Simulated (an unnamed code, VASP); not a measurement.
# Ta2N in VASP and in the unnamed code

Contents of INCAR:

```
SYSTEM = Ta2N
PREC = Accurate
ENCUT = 520
EDIFF = 1E-6
ISMEAR = 0
SIGMA = 0.15
LREAL = .False.
LASPH = .True.
NELM = 60
ALGO = Normal
ISIF = 2
LWAVE = .False.
LCHARG = .False.
GGA = PE
NBANDS = 50
```

File KPOINTS:

```
regular mesh
0
Gamma
  9 9 8
  0 0 0
```

POSCAR

```
Ta2N
1.0
    5.4248118751      0.0000000000      0.0000000000
   -2.7124059375      4.6980248946      0.0000000000
    0.0000000000      0.0000000000      4.7553900897
Ta N
6 3
Direct
    0.6905948076      0.6905948076      0.7528547364
    0.0000000000      0.3094051924      0.7528547364
    0.3094051924      0.0000000000      0.7528547364
    0.3094051924      0.3094051924      0.2471452636
    0.0000000000      0.6905948076      0.2471452636
    0.6905948076      0.0000000000      0.2471452636
    0.6666666667      0.3333333333      0.5000000000
    0.3333333333      0.6666666667      0.5000000000
    0.0000000000      0.0000000000      0.0000000000
```

Input for the unnamed code:

```yaml
crystal:
  lattice:
    - [5.4248118751, 0.0, 0.0]
    - [-2.7124059375, 4.6980248946, 0.0]
    - [0.0, 0.0, 4.7553900897]
  atoms:
    - { symbol: Ta, position: [0.6905948076, 0.6905948076, 0.7528547364] }
    - { symbol: Ta, position: [0.0, 0.3094051924, 0.7528547364] }
    - { symbol: Ta, position: [0.3094051924, 0.0, 0.7528547364] }
    - { symbol: Ta, position: [0.3094051924, 0.3094051924, 0.2471452636] }
    - { symbol: Ta, position: [0.0, 0.6905948076, 0.2471452636] }
    - { symbol: Ta, position: [0.6905948076, 0.0, 0.2471452636] }
    - { symbol: "N", position: [0.6666666667, 0.3333333333, 0.5] }
    - { symbol: "N", position: [0.3333333333, 0.6666666667, 0.5] }
    - { symbol: "N", position: [0.0, 0.0, 0.0] }
basis:
  ecutwfc: 520.0
kpoints:
  mp_grid: { grid: [9, 9, 8] }
hamiltonian:
  xc: pbe
  pseudopotentials: { kind: paw, paw: { folder: soft_1 } }
scf:
  occupations: { method: gaussian, width: 0.15 }
output:
  forces: true
  stress: true
  eigenvalues: true
```

Alike in both runs: task single point; functional PBE; k mesh 9 × 9 × 8; occupations gaussian, width 0.15 eV; no spin polarisation.

|  | VASP | unnamed code |
| --- | --- | --- |
| version | VASP 6.6.1 | unnamed code |
| potentials or method | VASP PAW PBE potentials, release 64 (Ta_pv, N) | scalar-relativistic, plane waves, PAW |
| plane-wave cutoff (eV) | 520 | 520 |
| valence electrons in the cell | 81 | 93 |

The unnamed code gave:

| Item | Value |
| --- | --- |
| gap on the k mesh at the Fermi level (eV) | none |
| pressure (GPa) | 6.3 |
| traceless stress, the component that is largest in VASP (GPa) | 10.34 |
| rms of the force components (eV/Å) | 1.706 |

**Question.** What did VASP give for the same quantities?

**Answer.** gap on the k mesh at the Fermi level (eV): none; pressure (GPa): 6.9; traceless stress, the component that is largest in VASP (GPa): 10.27; rms of the force components (eV/Å): 1.711.

Atom by atom the forces differ by 0.005 eV/Å (rms over components). A gap of «none» marks a metal or a gap that the smearing closes. With one functional, cell and mesh, what is left measures potentials, basis and numerics. VASP's potentials hold 81 valence electrons a cell and the unnamed code's 93, so a difference there can come from the potentials and not from the codes.

Spin-orbit coupling is off throughout.

Run times:

|  | VASP | unnamed code |
| --- | --- | --- |
| wall time | not given | 7.8 s |
| run on | 1 core | 4 threads |
| processor | AMD EPYC 7R13 | AMD EPYC 7B13 (Zen 3) |
| launch command | `mpirun -np 1 vasp_std > vasp.out` | `dft run input.yaml --threads 4 --pin off --max-ram 8192MiB --backend cpu --events-out ev --progress --plain --runs-dir out` |

Each time is that of a single run on a shared host, so it is rough. A run may also have computed things that aren't shown. The unnamed code was a development build. These times show the scale of the cost.
